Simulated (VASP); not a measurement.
# MoS2 (P-6m2) in VASP: single point with HSE06

Aim: the single point of MoS2 with HSE06.

Program: VASP 6.6.1. These are calculated values, not measurements. Logs are shortened: lines on timing, memory, paths and dates and some standing lists are left out, and cuts for length are marked.

## Step 1: The cell of the first run

The structure is hexagonal, space group P-6m2 (No. 187). Conventional cell: a = 3.171 Å, b = 3.171 Å, c = 6.810 Å, α = 90.00°, β = 90.00°, γ = 120.00°. Mo (site symmetry -6m2) has 6 S at 2.40 Å and 6 Mo at 3.17 Å within 3.2 Å. S (site symmetry 3m) has 3 Mo at 2.40 Å and 7 S at 3.11 to 3.17 Å within 3.2 Å.

## Step 2: Single point, HSE06

Input file POSCAR:

```
MoS2
1.0
    3.1709589632      0.0000000000      0.0000000000
   -1.5854794816      2.7461310165      0.0000000000
    0.0000000000      0.0000000000      6.8100136477
Mo S
1 2
Direct
    0.0000000000      0.0000000000      0.0000000000
    0.3333333333      0.6666666667      0.2285282841
    0.3333333333      0.6666666667      0.7714717159
```

Input file INCAR.step1:

```
SYSTEM = MoS2
PREC     = Accurate       ! precision mode
ENCUT    = 400            ! plane-wave cutoff, eV
EDIFF    = 1E-5           ! SCF threshold, eV
ISMEAR   = 0              ! smearing method
SIGMA    = 0.01           ! smearing width, eV
LREAL    = .FALSE.        ! projectors in reciprocal space
LASPH    = .TRUE.         ! aspherical terms in the spheres
NELM     = 120            ! most SCF steps
ALGO     = Normal         ! electronic algorithm
ISIF     = 2              ! what is computed and relaxed
LWAVE    = .TRUE.         ! write WAVECAR
LCHARG   = .FALSE.        ! write CHGCAR
GGA      = PE             ! functional
NBANDS   = 20             ! bands
GGA_COMPAT= .FALSE.
```

Input file INCAR.step2:

```
SYSTEM = MoS2
PREC     = Accurate       ! precision mode
ENCUT    = 400            ! plane-wave cutoff, eV
EDIFF    = 1E-6           ! SCF threshold, eV
ISMEAR   = 0              ! smearing method
SIGMA    = 0.01           ! smearing width, eV
LREAL    = .FALSE.        ! projectors in reciprocal space
LASPH    = .TRUE.         ! aspherical terms in the spheres
NELM     = 120            ! most SCF steps
ALGO     = Normal         ! electronic algorithm
ISIF     = 2              ! what is computed and relaxed
LWAVE    = .FALSE.        ! write WAVECAR
LCHARG   = .FALSE.        ! write CHGCAR
GGA      = PE             ! functional
LHFCALC  = .TRUE.         ! exact exchange
HFSCREEN = 0.2079         ! screening, 1/A
PRECFOCK = Normal       
ISTART   = 1            
NBANDS   = 20             ! bands
GGA_COMPAT= .FALSE.
```

Input file KPOINTS:

```
Automatic mesh
0
G
  6 6 4
  0 0 0
```

Potentials or basis: VASP PAW PBE potentials, release 64 (Mo_sv, S).

The run is started by

```bash
$ cat potpaw_PBE.64/Mo_sv/POTCAR potpaw_PBE.64/S/POTCAR > POTCAR
$ cp INCAR.step1 INCAR
$ mpirun -np 1 vasp_std > vasp.out
$ cp INCAR.step2 INCAR
$ mpirun -np 1 vasp_std > vasp.out
```

OUTCAR:

```text
SYSTEM = MoS2
   PREC = Accurate
   ENCUT = 400
   EDIFF = 1E-6
   ISMEAR = 0
   LREAL = .FALSE.
   LASPH = .TRUE.
   NELM = 120
   ISIF = 2
   GGA = PE
   LHFCALC = .TRUE.
   HFSCREEN = 0.2079
   PRECFOCK = Normal
   ISTART = 1

 ion  position               nearest neighbor table
   1  0.000  0.000  0.000-   2 2.40   3 2.40   2 2.40   3 2.40   2 2.40   3 2.40
   2  0.333  0.667  0.229-   1 2.40   1 2.40   1 2.40
   3  0.333  0.667  0.771-   1 2.40   1 2.40   1 2.40

  LATTYP: Found a hexagonal cell.
 ALAT       =     3.1709589632
 C/A-ratio  =     2.1476196087

  Lattice vectors:

 A1 = (   3.1709589632,   0.0000000000,   0.0000000000)
 A2 = (  -1.5854794816,   2.7461310165,   0.0000000000)
 A3 = (   0.0000000000,   0.0000000000,   6.8100136477)

Analysis of symmetry for initial positions (statically):
=====================================================================
 Subroutine PRICEL returns:
 Original cell was already a primitive cell.

 Routine SETGRP: Setting up the symmetry group for a
 hexagonal supercell.

 Subroutine GETGRP returns: Found 12 space group operations
 (whereof 12 operations were pure point group operations)
 out of a pool of 24 trial point group operations.

The static configuration has the point symmetry D_3h.

Analysis of symmetry for dynamics (positions and initial velocities):
=====================================================================
 Subroutine PRICEL returns:
 Original cell was already a primitive cell.

 Routine SETGRP: Setting up the symmetry group for a
 hexagonal supercell.

 Subroutine GETGRP returns: Found 12 space group operations
 (whereof 12 operations were pure point group operations)
 out of a pool of 24 trial point group operations.

The dynamic configuration has the point symmetry D_3h.

 Subroutine INISYM returns: Found 12 space group operations
 (whereof 12 operations are pure point group operations),
 and found     1 'primitive' translations

----------------------------------------------------------------------------------------

                                     Primitive cell

  volume of cell :      59.3007

  direct lattice vectors                    reciprocal lattice vectors
     3.170958963  0.000000000  0.000000000     0.315362012  0.182074343  0.000000000
    -1.585479482  2.746131017  0.000000000     0.000000000  0.364148686  0.000000000
     0.000000000  0.000000000  6.810013648     0.000000000  0.000000000  0.146842584

  length of vectors
     3.170958963  3.170958963  6.810013648     0.364148686  0.364148686  0.146842584

  position of ions in fractional coordinates (direct lattice)
     0.000000000  0.000000000  0.000000000
     0.333333333  0.666666667  0.228528284
     0.333333333  0.666666667  0.771471716

  ion indices of the primitive-cell ions
   primitive index   ion index
                 1           1
                 2           2
                 3           3

----------------------------------------------------------------------------------------

 KPOINTS: Automatic mesh

Automatic generation of k-mesh.
 Grid dimensions read from file:
 generate k-points for:    6    6    4

 Generating k-lattice:

  Cartesian coordinates                     Fractional coordinates (reciprocal lattice)
     0.052560335  0.030345724  0.000000000     0.166666667  0.000000000  0.000000000
     0.000000000  0.060691448  0.000000000     0.000000000  0.166666667  0.000000000
     0.000000000  0.000000000  0.036710646     0.000000000  0.000000000  0.250000000

  Length of vectors
     0.060691448  0.060691448  0.036710646

  Shift w.r.t. Gamma in fractional coordinates (k-lattice)
     0.000000000  0.000000000  0.000000000

 Subroutine IBZKPT returns following result:
 ===========================================

 Found     21 irreducible k-points:

 Following reciprocal coordinates:
            Coordinates               Weight
  0.000000  0.000000  0.000000      1.000000
  0.166667  0.000000  0.000000      6.000000
  0.333333  0.000000  0.000000      6.000000
  0.500000  0.000000  0.000000      3.000000
  0.166667  0.166667  0.000000      6.000000
  0.333333  0.166667  0.000000     12.000000
[... 13 lines left out ...]
  0.333333  0.166667  0.500000     12.000000
  0.333333  0.333333  0.500000      2.000000
   k-points           NKPTS =     21   k-points in BZ     NKDIM =    144   number of bands    NBANDS=     20
   number of dos      NEDOS =    301   number of ions     NIONS =      3
   total plane-waves  NPLWV =  27648
   dimension x,y,z NGX =    24 NGY =   24 NGZ =   48
   dimension x,y,z NGXF=    48 NGYF=   48 NGZF=   96
   ions per type =               1   2
   NGX,Y,Z   is equivalent  to a cutoff of  12.58, 12.58, 11.72 a.u.
   NGXF,Y,Z  is equivalent  to a cutoff of  25.17, 25.17, 23.44 a.u.
 SYSTEM =  MoS2
   PREC   = accura    normal or accurate (medium, high low for compatibility)
   ISTART =      1    job   : 0-new  1-cont  2-samecut
   ICHARG =      0    charge: 1-file 2-atom 10-const
   ISPIN  =      1    spin polarized calculation?
   LNONCOLLINEAR =      F non collinear calculations
   LSORBIT =      F    spin-orbit coupling
   LASPH  =      T    aspherical Exc in radial PAW
   ENCUT  =  400.0 eV  29.40 Ry    5.42 a.u.   5.17  5.17 11.11*2*pi/ulx,y,z
   NELM   =    120;   NELMIN=  2; NELMDL=  0     # of ELM steps
   EDIFF  = 0.1E-05   stopping-criterion for ELM
   LREAL  =      F    real-space projection
   EDIFFG = 0.1E-04   stopping-criterion for IOM
   NSW    =      0    number of steps for IOM
   IBRION =     -1    ionic relax: 0-MD 1-quasi-New 2-CG
   NFREE  =      0    steps in history (QN), initial steepest desc. (CG)
   ISIF   =      2    stress and relaxation
   ISYM   =      3    0-nonsym 1-usesym 2-fastsym
   POTIM  = 0.5000    time-step for ionic-motion
   TEBEG  =    0.0;   TEEND  =   0.0 temperature during run
   PSTRESS=    0.0 pullay stress
   NELECT =      26.0000    total number of electrons
   NUPDOWN=      -1.0000    fix difference up-down
   EMIN   =  10.00;   EMAX   =-10.00  energy-range for DOS
   EFERMI =   0.00;   METHOD = LEGACY
   ISMEAR =     0;   SIGMA  =   0.01  broadening in eV -4-tet -1-fermi 0-gaus
   EFERMI_NEDOS =   21; number of points for ismear=-14 and -15
   IALGO  =     38    algorithm
   IMIX   =      1    mixing-type and parameters
     AMIX     =   0.40;   BMIX     =  1.00
     AMIX_MAG =   1.60;   BMIX_MAG =  1.00
  volume/ion in A,a.u.               =      19.77       133.39
  Fermi-wavevector in a.u.,A,eV,Ry     =   1.243691  2.350236 21.045063  1.546769
  Thomas-Fermi vector in A             =   2.377991
   LORBIT       =      0    0 simple, 1 ext, 2 COOP (PROOUT), +10 PAW based schemes
   GGA     = PE    functional components
   LHFCALC =     T    Hartree Fock is set to
   PRECFOCK=normal    Normal, Fast or Accurate (Low or Medium for compatibility)
   ENCUT4O =  -1.0   cutoff for four orbital integrals eV
   NKREDX  =     1    reduce k-point grid by
   NKREDY  =     1    reduce k-point grid by
   NKREDZ  =     1    reduce k-point grid by
   AEXX    =    0.2500 exact exchange contribution
   HFSCREEN=    0.2079 screening length (either q_TF or 0.3 A-1)
   HFSCREENC=   0.2079 screening length for correlation (either q_TF or 0.3 A-1)
   ENCUTFOCK=  -1.0 apply spherical cutoff to Coloumb kernel
   IVDW    =     0    specifies the selected vdW correction
   LEPSILON=     F    determine dielectric tensor
   LRPA    =     F    only Hartree local field effects (RPA)
 non-spin polarized calculation
 Gauss-broadening in eV      SIGMA  =   0.01
  energy-cutoff  :      400.00
  volume of cell :       59.30
 maximum number of plane-waves:      1090
 NGX is ok and might be reduce to    24

 number of electron      26.0000006 magnetization

 Free energy of the ion-electron system (eV)
  ---------------------------------------------------
  ext. energy  EPLUGINS =         0.00000000
  ---------------------------------------------------
  free energy    TOTEN  =       -26.14913203 eV

  energy without entropy =      -26.14913203  energy(sigma->0) =      -26.14913203

 E-fermi :   5.7180     XC(G=0):  -8.3160

 val. band max:        5.6016193025   @ k =   0.0000   0.0000   0.5000
 cond. band min:       7.3808669879   @ k =   0.3333   0.3333   0.0000
 fundamental gap:      1.7792476853
 Fermi energy:         5.7180433612

 k-point     1 :       0.0000    0.0000    0.0000
  band No.  band energies     occupation
      1     -59.6591      2.00000
      2     -32.3950      2.00000
      3     -32.1355      2.00000
      4     -32.1355      2.00000
      5     -10.5842      2.00000
      6      -8.9970      2.00000
[... 12 lines left out ...]
     19      13.8108      0.00000
     20      15.4757      0.00000

 k-point     2 :       0.1667    0.0000    0.0000
  band No.  band energies     occupation
      1     -59.6473      2.00000
      2     -32.3721      2.00000
      3     -32.2557      2.00000
      4     -32.1630      2.00000
      5     -10.1402      2.00000
      6      -8.8267      2.00000
[... 12 lines left out ...]
     19      14.6687      0.00000
     20      16.1774      0.00000

 k-point     3 :       0.3333    0.0000    0.0000
  band No.  band energies     occupation
      1     -59.6237      2.00000
      2     -32.4901      2.00000
      3     -32.3247      2.00000
      4     -32.2173      2.00000
      5      -9.1073      2.00000
      6      -8.4382      2.00000
[... 12 lines left out ...]
     19      13.9483      0.00000
     20      14.8468      0.00000

 k-point     4 :       0.5000    0.0000    0.0000
  band No.  band energies     occupation
      1     -59.6118      2.00000
      2     -32.6042      2.00000
      3     -32.3009      2.00000
      4     -32.2445      2.00000
      5      -8.4683      2.00000
      6      -8.2113      2.00000
[... 12 lines left out ...]
     19      14.0277      0.00000
     20      14.3730      0.00000

 k-point     5 :       0.1667    0.1667    0.0000
  band No.  band energies     occupation
      1     -59.6296      2.00000
      2     -32.4100      2.00000
      3     -32.3367      2.00000
      4     -32.2265      2.00000
      5      -9.3923      2.00000
      6      -8.5386      2.00000
[... 12 lines left out ...]
     19      14.9527      0.00000
     20      16.1247      0.00000
[... 284 lines left out ...]
      6      -8.2940      2.00000
[... 12 lines left out ...]
     19      13.6877      0.00000
     20      14.7242      0.00000

 k-point    19 :       0.1667    0.1667    0.5000
  band No.  band energies     occupation
      1     -59.6296      2.00000
      2     -32.4099      2.00000
      3     -32.3368      2.00000
      4     -32.2265      2.00000
      5      -9.3112      2.00000
      6      -8.6491      2.00000
[... 12 lines left out ...]
     19      15.7052      0.00000
     20      15.9756      0.00000

 k-point    20 :       0.3333    0.1667    0.5000
  band No.  band energies     occupation
      1     -59.6118      2.00000
      2     -32.5450      2.00000
      3     -32.3056      2.00000
      4     -32.3011      2.00000
      5      -8.4176      2.00000
      6      -8.2758      2.00000
[... 12 lines left out ...]
     19      14.5109      0.00000
     20      15.8962      0.00000

 k-point    21 :       0.3333    0.3333    0.5000
  band No.  band energies     occupation
      1     -59.6059      2.00000
      2     -32.4793      2.00000
      3     -32.4436      2.00000
      4     -32.2894      2.00000
      5      -8.1127      2.00000
      6      -8.0924      2.00000
[... 12 lines left out ...]
     19      14.7965      0.00000
     20      14.9027      0.00000

------------------------ aborting loop because EDIFF is reached ----------------------------------------

  FORCE on cell =-STRESS in cart. coord.  units (eV):
  Direction    XX          YY          ZZ          XY          YZ          ZX
  --------------------------------------------------------------------------------------
  -------------------------------------------------------------------------------------
  Total       -1.0814141     -1.0814141     -0.7603245      0.0000000      0.0000000      0.0000000
  in kB      -29.2174790    -29.2174790    -20.5423317      0.0000000      0.0000000      0.0000000
  external PRESSURE =     -26.3257632 kB  Pullay stress =       0.0000000 kB

 VOLUME and BASIS-vectors are now :
 -----------------------------------------------------------------------------
  energy-cutoff  :      400.00
  volume of cell :       59.30
      direct lattice vectors                 reciprocal lattice vectors
     3.170958963  0.000000000  0.000000000     0.315362012  0.182074343  0.000000000
    -1.585479482  2.746131017  0.000000000     0.000000000  0.364148686  0.000000000
     0.000000000  0.000000000  6.810013648     0.000000000  0.000000000  0.146842584

 POSITION                                       TOTAL-FORCE (eV/Angst)
 -----------------------------------------------------------------------------------
      0.00000      0.00000      0.00000         0.000000     -0.000000      0.000000
     -0.00000      1.83075      1.55628        -0.000000     -0.000000     -0.408407
     -0.00000      1.83075      5.25373        -0.000000      0.000000      0.408407
 -----------------------------------------------------------------------------------
    total drift:                               -0.000009      0.000006     -0.000004

  FREE ENERGIE OF THE ION-ELECTRON SYSTEM (eV)
  ---------------------------------------------------
  free  energy   TOTEN  =       -26.1491320293 eV

  energy  without entropy=      -26.1491320293  energy(sigma->0) =      -26.14913203
```

Wall time 59 min (1 thread of Oxide Virtual Turin-like, shared host); peak memory 0.25 GiB.

Results:

| Quantity | Value |
| --- | --- |
| Free energy | -26.1491 eV |
| Pressure | -2.6 GPa |
| Largest force | 0.408 eV/Å |
| Band gap on the k mesh | 1.78 eV (least direct gap 2.15 eV) |

Forces on the atoms (eV/Å):
```
Mo   0.000  0.000  0.000
S    0.000  0.000 -0.408
S    0.000  0.000  0.408
```

Caveat: the PAW data sets were made with another functional, which shifts forces and pressure a little; this functional lacks dispersion, which binds layers or chains, so the pressure and a relaxed spacing across them are unreliable. A k mesh can miss the band edges.
